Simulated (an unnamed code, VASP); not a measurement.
Cs2CaPtC6N6 in VASP and in the unnamed code

Contents of INCAR:

```
  PREC = Accurate
  ENCUT = 600
  EDIFF = 1E-7
  ISMEAR = 0
  SIGMA = 0.1
  LREAL = Auto
  LASPH = T
  NELM = 100
  ALGO = Normal
  ISIF = 3
  LWAVE = F
  LCHARG = F
  GGA = PE
  IBRION = 2
  NSW = 90
  EDIFFG = -0.04
```

File KPOINTS:

```
regular mesh
0
Gamma
  4 4 4
```

POSCAR

```
Cs2CaPtC6N6
1.0
    0.0000000000      5.2970000000      5.2970000000
    5.2970000000      0.0000000000      5.2970000000
    5.2970000000      5.2970000000      0.0000000000
Cs Ca Pt C N
2 1 1 6 6
Direct
    0.2500000000      0.2500000000      0.2500000000
    0.7500000000      0.7500000000      0.7500000000
    0.5000000000      0.5000000000      0.5000000000
    0.0000000000      0.0000000000      0.0000000000
    0.8190485200      0.1809514800      0.1809514800
    0.1809514800      0.8190485200      0.1809514800
    0.1809514800      0.1809514800      0.8190485200
    0.1809514800      0.8190485200      0.8190485200
    0.8190485200      0.1809514800      0.8190485200
    0.8190485200      0.8190485200      0.1809514800
    0.7086086500      0.2913913500      0.2913913500
    0.2913913500      0.7086086500      0.2913913500
    0.2913913500      0.2913913500      0.7086086500
    0.2913913500      0.7086086500      0.7086086500
    0.7086086500      0.2913913500      0.7086086500
    0.7086086500      0.7086086500      0.2913913500
```

Input for the unnamed code:

```yaml
crystal:
  lattice:
    - [0.0, 5.297, 5.297]
    - [5.297, 0.0, 5.297]
    - [5.297, 5.297, 0.0]
  atoms:
    - { symbol: Cs, position: [0.25, 0.25, 0.25] }
    - { symbol: Cs, position: [0.75, 0.75, 0.75] }
    - { symbol: Ca, position: [0.5, 0.5, 0.5] }
    - { symbol: Pt, position: [0.0, 0.0, 0.0] }
    - { symbol: C, position: [0.81904852, 0.18095148, 0.18095148] }
    - { symbol: C, position: [0.18095148, 0.81904852, 0.18095148] }
    - { symbol: C, position: [0.18095148, 0.18095148, 0.81904852] }
    - { symbol: C, position: [0.18095148, 0.81904852, 0.81904852] }
    - { symbol: C, position: [0.81904852, 0.18095148, 0.81904852] }
    - { symbol: C, position: [0.81904852, 0.81904852, 0.18095148] }
    - { symbol: "N", position: [0.70860865, 0.29139135, 0.29139135] }
    - { symbol: "N", position: [0.29139135, 0.70860865, 0.29139135] }
    - { symbol: "N", position: [0.29139135, 0.29139135, 0.70860865] }
    - { symbol: "N", position: [0.29139135, 0.70860865, 0.70860865] }
    - { symbol: "N", position: [0.70860865, 0.29139135, 0.70860865] }
    - { symbol: "N", position: [0.70860865, 0.70860865, 0.29139135] }
basis:
  ecutwfc: 420
kpoints:
  mp_grid: { grid: [4, 4, 4] }
hamiltonian:
  xc: pbe
scf:
  occupations: { method: gaussian, width: 0.1 }
  lower_state_search: "off"
output:
  forces: true
  stress: true
  eigenvalues: true
relax:
  adjacent_minimum: "off"
  f_tol: 0.04
  max_steps: 70
  cell: { stress_tol: 0.4 }
```

Alike in both runs: task relaxation of cell and atoms; functional PBE; k mesh 4 × 4 × 4; occupations gaussian, width 0.1 eV; no spin polarisation.

```csv
,VASP,unnamed code
version,VASP 6.6.1,unnamed code
potentials or method,"VASP PAW PBE potentials, release 64 (Cs_sv, Ca_sv, Pt, C, N)","scalar-relativistic, plane waves, PAW"
plane-wave cutoff (eV),600,420
valence electrons in the cell,92,100
```

VASP gave:

* gap on the k mesh at the Fermi level, each at its own relaxed structure (eV): none
* relaxed volume (Å³/atom): 24.33
* relaxed length of the cell vector where the two differ most in proportion (Å): 8.196

Q: What did the unnamed code give for the same quantities?

A: gap on the k mesh at the Fermi level, each at its own relaxed structure (eV): none; relaxed volume (Å³/atom): 24.38; relaxed length of the cell vector where the two differ most in proportion (Å): 8.202.

A gap of «none» marks a metal or a gap that the smearing closes. VASP's potentials hold 92 valence electrons a cell and the unnamed code's 100, so a difference there can come from the potentials and not from the codes.

Spin-orbit coupling is off throughout. Noted on VASP's run: the standard files for N, O and F lose accuracy on very short bonds; the volume moved by over 15 %.

Cost of the runs:

- unnamed code: 91 s of wall time on 1 thread of an Intel Xeon 6975P-C (Granite Rapids), started by `dft run input.yaml --threads 1 --pin off --max-ram 2560MiB --backend cpu --events-out ev --progress --plain --runs-dir out`.

Each time is that of a single run on a shared host, so it is rough. The unnamed code's time covers its whole relaxation, of 11 steps. The unnamed code was a development build.
